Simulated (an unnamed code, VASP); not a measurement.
**One calculation of SiC, two programs**

```xyz
8
Lattice="3.0806 -0.0268 -0.0416 -1.5635 2.7088 -0.0212 -0.1362 -0.1589 10.1088" Properties=species:S:1:pos:R:3 pbc="T T T"
Si    1.4080    0.8539    9.3998
Si   -0.0580    1.7411    4.4384
Si   -0.0950   -0.1335    6.8930
Si   -0.0221   -0.0867    1.9018
C     1.4540    0.7310    7.5870
C    -0.1152    1.7377    2.4980
C     0.0145   -0.0898    5.0680
C    -0.0633    0.0140    0.0164
```

Change from the starting cell: all atoms moved at random (sigma 0.06 Å a component), cell strained at random (sigma 0.01).

Alike in both runs: task single point; functional PBE; k mesh 12 × 12 × 4; occupations gaussian, width 0.05 eV; no spin polarisation.

|  | VASP | unnamed code |
| --- | --- | --- |
| version | VASP 6.6.1 | unnamed code |
| potentials or method | VASP PAW PBE potentials, release 64 (Si, C) | scalar-relativistic, plane waves, PAW |
| plane-wave cutoff (eV) | 520 | 420 |
| valence electrons in the cell | 32 | 32 |

VASP gave:

```
gap on the k mesh at the Fermi level (eV)                     : 1.12
least direct gap on the mesh (eV)                             : 2.58
pressure (GPa)                                                : 1.5
traceless stress, the component that is largest in VASP (GPa) : 6.22
rms of the force components (eV/Å)                            : 1.216
```

Task: What did the unnamed code give for the same quantities?

Result: gap on the k mesh at the Fermi level (eV): 1.12; least direct gap on the mesh (eV): 2.58; pressure (GPa): 1.5; traceless stress, the component that is largest in VASP (GPa): 6.21; rms of the force components (eV/Å): 1.219.

Atom by atom the forces differ by 0.004 eV/Å (rms over components).

Time and hardware:

- unnamed code: 11 s of wall time on 2 threads of an Intel Xeon 6975P-C (Granite Rapids), started by `dft run input.yaml --threads 2 --pin off --max-ram 5120MiB --backend cpu --events-out ev --progress --plain --runs-dir out`.

Each time is that of a single run on a shared host, so it is rough. A time includes anything else that the run computed. The unnamed code was a development build. These times show the scale of the cost.
